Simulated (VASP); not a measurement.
# Al4Co (P1) in VASP: single point with PBE

Aim: the single point of Al4Co with PBE.

Program: VASP 6.6.1. These are calculated values, not measurements. Logs are shortened: lines on timing, memory, paths and dates and some standing lists are left out, and cuts for length are marked.

### 1 The cell of the first run

The typed cell holds 10 atoms: a = 4.461 Å, b = 4.457 Å, c = 8.949 Å, α = 98.72°, β = 98.92°, γ = 99.65°.

### 2 Single point, PBE

Contents of INCAR:

```
PREC = Accurate ; ENCUT = 520
EDIFF = 1E-6 ; ISMEAR = 0
SIGMA = 0.2 ; LREAL = False
LASPH = True ; NELM = 60
ALGO = Fast ; ISIF = 2
LWAVE = False ; LCHARG = True
GGA = PE ; LELF = True
LVHAR = True ; NBANDS = 32
```

Contents of KPOINTS:

```
regular mesh
0
Gamma
  6 6 4
```

Contents of POSCAR:

```
Al4Co
1.0
    4.4291508897     -0.3876617303     -0.3606061862
   -0.3945530688      4.4255687036     -0.3569415299
   -0.7358549365     -0.7149388677      8.8897929020
Al Co
8 2
Direct
    0.5398731865     -0.0411759483      0.4842173576
    0.5389372650     -0.0396656506     -0.0143484328
   -0.0401305247      0.5390619024      0.4856452785
   -0.0417282643      0.5397543133     -0.0157603183
    0.9705879411     -0.0295546229      0.2718877396
    0.9698427442     -0.0286773136      0.7718799573
    0.4487308305      0.4507005997      0.2178948596
    0.4514904770      0.4479261816      0.7177926598
    0.0803903633      0.0813049634      0.0404338237
    0.0820059813      0.0803255750      0.5403570752
```

Potentials or basis: VASP PAW PBE potentials, release 64 (Al, Co).

Started as:

```
$ cat potpaw_PBE.64/Al/POTCAR potpaw_PBE.64/Co/POTCAR > POTCAR
$ mpirun -np 1 vasp_std > vasp.out
```

OUTCAR:

```text
PREC = Accurate
   ENCUT = 520
   EDIFF = 1E-6
   ISMEAR = 0
   LREAL = False
   LASPH = True
   NELM = 60
   ISIF = 2
   GGA = PE

 ion  position               nearest neighbor table
   1  0.540  0.959  0.484-  10 2.31  10 2.34   3 2.86   5 2.90   8 2.91   3 2.93   3 2.93   5 2.94
                             6 2.95   7 2.95   8 3.33
   2  0.539  0.960  0.986-   9 2.31   9 2.34   4 2.86   7 2.90   6 2.91   4 2.93   4 2.93   6 2.94
                             5 2.95   8 2.98   7 3.32
   3  0.960  0.539  0.486-  10 2.30  10 2.34   1 2.86   8 2.90   5 2.91   1 2.93   1 2.93   5 2.95
                             6 2.95   7 2.97   8 3.32
   4  0.958  0.540  0.984-   9 2.31   9 2.34   2 2.86   6 2.90   7 2.91   2 2.93   2 2.93   6 2.94
                             8 2.95   5 2.96   7 3.33
   5  0.971  0.970  0.272-   9 2.31  10 2.33   1 2.90   7 2.91   3 2.91   7 2.92   1 2.94   2 2.95
                             3 2.95   4 2.96
   6  0.970  0.971  0.772-  10 2.31   9 2.34   4 2.90   8 2.91   2 2.91   8 2.92   4 2.94   2 2.94
                             1 2.95   3 2.95
   7  0.449  0.451  0.218-   9 2.33   2 2.90   4 2.91   5 2.91   5 2.92   1 2.95   3 2.97   2 3.32
                             4 3.33
   8  0.451  0.448  0.718-  10 2.33   3 2.90   1 2.91   6 2.91   6 2.92   4 2.95   2 2.98   3 3.32
                             1 3.33
   9  0.080  0.081  0.040-   2 2.31   5 2.31   4 2.31   7 2.33   6 2.34   2 2.34   4 2.34
  10  0.082  0.080  0.540-   3 2.30   1 2.31   6 2.31   8 2.33   5 2.33   3 2.34   1 2.34

  LATTYP: Found a triclinic cell.
 ALAT       =     4.4574362284
 B/A-ratio  =     1.5287592058
 C/A-ratio  =     2.8689131887
 COS(alpha) =     0.0009529550
 COS(beta)  =     0.4740522283
 COS(gamma) =     0.7639029153

  Lattice vectors:

 A1 = (  -0.3945530688,   4.4255687036,  -0.3569415299)
 A2 = (  -4.8237039585,   4.8132304339,   0.0036646563)
 A3 = (   7.3333407053,   7.3608750789,   7.4546974698)

Analysis of symmetry for initial positions (statically):
=====================================================================
 Subroutine PRICEL returns:
 Original cell was already a primitive cell.

 Routine SETGRP: Setting up the symmetry group for a
 triclinic supercell.

 Subroutine GETGRP returns: Found  1 space group operations
 (whereof  1 operations were pure point group operations)
 out of a pool of  2 trial point group operations.

The static configuration has the point symmetry C_1 .

Analysis of symmetry for dynamics (positions and initial velocities):
=====================================================================
 Subroutine PRICEL returns:
 Original cell was already a primitive cell.

 Routine SETGRP: Setting up the symmetry group for a
 triclinic supercell.

 Subroutine GETGRP returns: Found  1 space group operations
 (whereof  1 operations were pure point group operations)
 out of a pool of  2 trial point group operations.

The dynamic configuration has the point symmetry C_1 .

 Subroutine INISYM returns: Found  1 space group operations
 (whereof  1 operations are pure point group operations),
 and found     1 'primitive' translations

----------------------------------------------------------------------------------------

                                     Primitive cell

  volume of cell :     170.3855

  direct lattice vectors                    reciprocal lattice vectors
     4.429150890 -0.387661730 -0.360606186     0.229404496  0.022127191  0.020768540
    -0.394553069  4.425568704 -0.356941530     0.021739198  0.229531751  0.020258972
    -0.735854937 -0.714938868  8.889792902     0.010178449  0.010113691  0.114144451

  length of vectors
     4.460683360  4.457436228  8.948800920     0.231403042  0.231447280  0.115042789

  position of ions in fractional coordinates (direct lattice)
     0.539873187  0.958824052  0.484217358
     0.538937265  0.960334349  0.985651567
     0.959869475  0.539061902  0.485645279
     0.958271736  0.539754313  0.984239682
     0.970587941  0.970445377  0.271887740
     0.969842744  0.971322686  0.771879957
     0.448730830  0.450700600  0.217894860
     0.451490477  0.447926182  0.717792660
     0.080390363  0.081304963  0.040433824
     0.082005981  0.080325575  0.540357075

  ion indices of the primitive-cell ions
   primitive index   ion index
                 1           1
                 2           2
                 3           3
                 4           4
                 5           5
                 6           6
                 7           7
                 8           8
                 9           9
                10          10

----------------------------------------------------------------------------------------

 KPOINTS: regular mesh

Automatic generation of k-mesh.
 Grid dimensions read from file:
 generate k-points for:    6    6    4

 Generating k-lattice:

  Cartesian coordinates                     Fractional coordinates (reciprocal lattice)
     0.038234083  0.003687865  0.003461423     0.166666667 -0.000000000 -0.000000000
     0.003623200  0.038255292  0.003376495    -0.000000000  0.166666667  0.000000000
     0.002544612  0.002528423  0.028536113     0.000000000  0.000000000  0.250000000

  Length of vectors
     0.038567174  0.038574547  0.028760697

  Shift w.r.t. Gamma in fractional coordinates (k-lattice)
     0.000000000  0.000000000  0.000000000

 Subroutine IBZKPT returns following result:
 ===========================================

 Found     76 irreducible k-points:

 Following reciprocal coordinates:
            Coordinates               Weight
  0.000000  0.000000  0.000000      1.000000
  0.166667 -0.000000 -0.000000      2.000000
  0.333333  0.000000 -0.000000      2.000000
  0.500000 -0.000000 -0.000000      1.000000
  0.000000  0.166667 -0.000000      2.000000
  0.166667  0.166667 -0.000000      2.000000
[... 16 lines left out ...]
  0.333333  0.000000  0.250000      2.000000
  0.500000 -0.000000  0.250000      2.000000
 [... further k-points ...]
   k-points           NKPTS =     76   k-points in BZ     NKDIM =     76   number of bands    NBANDS=     32
   number of dos      NEDOS =    301   number of ions     NIONS =     10
   total plane-waves  NPLWV =  90720
   dimension x,y,z NGX =    36 NGY =   36 NGZ =   70
   dimension x,y,z NGXF=    72 NGYF=   72 NGZF=  140
   ions per type =               8   2
   NGX,Y,Z   is equivalent  to a cutoff of  13.42, 13.43, 13.00 a.u.
   NGXF,Y,Z  is equivalent  to a cutoff of  26.83, 26.85, 26.01 a.u.
 SYSTEM =  unknown system
   PREC   = accura    normal or accurate (medium, high low for compatibility)
   ISTART =      0    job   : 0-new  1-cont  2-samecut
   ICHARG =      2    charge: 1-file 2-atom 10-const
   ISPIN  =      1    spin polarized calculation?
   LNONCOLLINEAR =      F non collinear calculations
   LSORBIT =      F    spin-orbit coupling
   LASPH  =      T    aspherical Exc in radial PAW
   ENCUT  =  520.0 eV  38.22 Ry    6.18 a.u.   8.29  8.29 16.64*2*pi/ulx,y,z
   NELM   =     60;   NELMIN=  2; NELMDL= -5     # of ELM steps
   EDIFF  = 0.1E-05   stopping-criterion for ELM
   LREAL  =      F    real-space projection
   EDIFFG = 0.1E-04   stopping-criterion for IOM
   NSW    =      0    number of steps for IOM
   IBRION =     -1    ionic relax: 0-MD 1-quasi-New 2-CG
   NFREE  =      0    steps in history (QN), initial steepest desc. (CG)
   ISIF   =      2    stress and relaxation
   ISYM   =      2    0-nonsym 1-usesym 2-fastsym
   POTIM  = 0.5000    time-step for ionic-motion
   TEBEG  =    0.0;   TEEND  =   0.0 temperature during run
   PSTRESS=    0.0 pullay stress
   NELECT =      42.0000    total number of electrons
   NUPDOWN=      -1.0000    fix difference up-down
   EMIN   =  10.00;   EMAX   =-10.00  energy-range for DOS
   EFERMI =   0.00;   METHOD = LEGACY
   ISMEAR =     0;   SIGMA  =   0.20  broadening in eV -4-tet -1-fermi 0-gaus
   EFERMI_NEDOS =   21; number of points for ismear=-14 and -15
   IALGO  =     68    algorithm
   IMIX   =      4    mixing-type and parameters
     AMIX     =   0.40;   BMIX     =  1.00
     AMIX_MAG =   1.60;   BMIX_MAG =  1.00
  volume/ion in A,a.u.               =      17.04       114.98
  Fermi-wavevector in a.u.,A,eV,Ry     =   1.026472  1.939751 14.335704  1.053645
  Thomas-Fermi vector in A             =   2.160366
   LORBIT       =      0    0 simple, 1 ext, 2 COOP (PROOUT), +10 PAW based schemes
   GGA     = PE    functional components
   LHFCALC =     F    Hartree Fock is set to
   AEXX    =    0.0000 exact exchange contribution
   IVDW    =     0    specifies the selected vdW correction
   LEPSILON=     F    determine dielectric tensor
   LRPA    =     F    only Hartree local field effects (RPA)
 non-spin polarized calculation
 RMM-DIIS sequential band-by-band and
 Gauss-broadening in eV      SIGMA  =   0.20
  energy-cutoff  :      520.00
  volume of cell :      170.39
 maximum number of plane-waves:      4614
 NGX is ok and might be reduce to    36
   NGX = 17   NGY = 17   NGZ = 33

 number of electron      42.0000006 magnetization

 Free energy of the ion-electron system (eV)
  ---------------------------------------------------
  ext. energy  EPLUGINS =         0.00000000
  ---------------------------------------------------
  free energy    TOTEN  =       -45.01012064 eV

  energy without entropy =      -44.92394091  energy(sigma->0) =      -44.96703078

 E-fermi :   7.0973     XC(G=0): -10.1074

 val. band max:        7.0942233505   @ k =  -0.1667   0.0000   0.2500
 cond. band min:       7.1065911799   @ k =   0.0000  -0.1667   0.2500
 fundamental gap:      0.0123678294
 Fermi energy:         7.0973240283

 k-point     1 :       0.0000    0.0000    0.0000
  band No.  band energies     occupation
      1      -3.0073      2.00000
      2      -1.3649      2.00000
      3      -0.7347      2.00000
      4       3.3105      2.00000
      5       3.3755      2.00000
      6       3.5514      2.00000
[... 24 lines left out ...]
     31      10.6254      0.00000
     32      11.0683      0.00000
[... 774 lines left out ...]
      2      -0.6358      2.00000
      3      -0.5398      2.00000
      4       0.5754      2.00000
      5       1.1065      2.00000
      6       2.6350      2.00000
[... 24 lines left out ...]
     31      10.6969      0.00000
     32      11.1824      0.00000

 [... further k-points ...]

------------------------ aborting loop because EDIFF is reached ----------------------------------------

  FORCE on cell =-STRESS in cart. coord.  units (eV):
  Direction    XX          YY          ZZ          XY          YZ          ZX
  --------------------------------------------------------------------------------------
  -------------------------------------------------------------------------------------
  Total        0.2646068      0.3282425      0.2438958      0.0036490     -0.0482381     -0.0180186
  in kB        2.4881635      3.0865460      2.2934131      0.0343126     -0.4535953     -0.1694335
  external PRESSURE =       2.6227075 kB  Pullay stress =       0.0000000 kB

 VOLUME and BASIS-vectors are now :
 -----------------------------------------------------------------------------
  energy-cutoff  :      520.00
  volume of cell :      170.39
      direct lattice vectors                 reciprocal lattice vectors
     4.429150890 -0.387661730 -0.360606186     0.229404496  0.022127191  0.020768540
    -0.394553069  4.425568704 -0.356941530     0.021739198  0.229531751  0.020258972
    -0.735854937 -0.714938868  8.889792902     0.010178449  0.010113691  0.114144451

 POSITION                                       TOTAL-FORCE (eV/Angst)
 -----------------------------------------------------------------------------------
      1.65656      3.68787      3.76767        -0.007074      0.001917      0.004941
      1.28284      3.33642      8.22511        -0.009587      0.001678     -0.001530
      3.68135      1.66634      3.77874         0.006034     -0.009018      0.002623
      3.30711      1.31356      8.21147         0.006770     -0.016803      0.010041
      3.71592      3.72413      1.72063         0.005989      0.005007     -0.017476
      3.34435      3.37084      6.16542         0.005521      0.006420     -0.019731
      1.64933      1.66487      1.61435         0.008148      0.011387      0.011072
      1.29480      1.29412      6.05833         0.014842      0.017727      0.015899
      0.29423      0.29975      0.30144        -0.010806     -0.000299     -0.007407
     -0.06610     -0.06263      4.74542        -0.019837     -0.018015      0.001567
 -----------------------------------------------------------------------------------
    total drift:                                0.000586      0.000688     -0.000591

  FREE ENERGIE OF THE ION-ELECTRON SYSTEM (eV)
  ---------------------------------------------------
  free  energy   TOTEN  =       -45.0101206383 eV

  energy  without entropy=      -44.9239409128  energy(sigma->0) =      -44.96703078
```

Run time: 9 min. Hardware: 1 thread of Intel Xeon Platinum 8259CL at 2.50GHz (Skylake/Cascade Lake), shared host; peak memory 0.5 GiB.

Results:

| Quantity | Value |
| --- | --- |
| Free energy | -45.0101 eV |
| Pressure | 0.3 GPa |
| Largest force | 0.028 eV/Å |
| Band gap on the k mesh | zero (bands 21 and 22 overlap by 1.47 eV) |

Forces on the atoms (eV/Å):
```
Al  -0.007  0.002  0.005
Al  -0.010  0.002 -0.002
Al   0.006 -0.009  0.003
Al   0.007 -0.017  0.010
Al   0.006  0.005 -0.017
Al   0.006  0.006 -0.020
Al   0.008  0.011  0.011
Al   0.015  0.018  0.016
Co  -0.011  0.000 -0.007
Co  -0.020 -0.018  0.002
```

Levels at points of the mesh, in eV from the Fermi level:
| k point | band 19 | band 20 | band 21 | band 22 | band 23 | band 24 |
| --- | --- | --- | --- | --- | --- | --- |
| (0.00, 0.00, 0.00) | -1.19 | -0.24 | 0.32 | 0.45 | 0.53 | 0.60 |
| (0.50, 0.00, 0.00) | -0.73 | -0.17 | 0.29 | 0.38 | 0.49 | 0.91 |
| (0.00, 0.50, 0.00) | -0.76 | -0.17 | 0.28 | 0.39 | 0.50 | 0.91 |
| (0.50, 0.50, 0.00) | -1.50 | -0.69 | -0.68 | -0.67 | 0.27 | 0.28 |
| (0.00, 0.00, 0.50) | -0.66 | -0.66 | 0.38 | 0.38 | 0.59 | 0.59 |
| (0.50, 0.00, 0.50) | -0.94 | -0.93 | 0.21 | 0.22 | 0.94 | 0.95 |
| (0.00, 0.50, 0.50) | -0.95 | -0.94 | 0.21 | 0.22 | 0.93 | 0.94 |
| (0.50, 0.50, 0.50) | -1.52 | -1.51 | -0.58 | -0.58 | -0.35 | -0.35 |

Caveat: the run has no spin polarisation. Spin polarisation is off, so any magnetic state and its effect on volume and gap are missing.
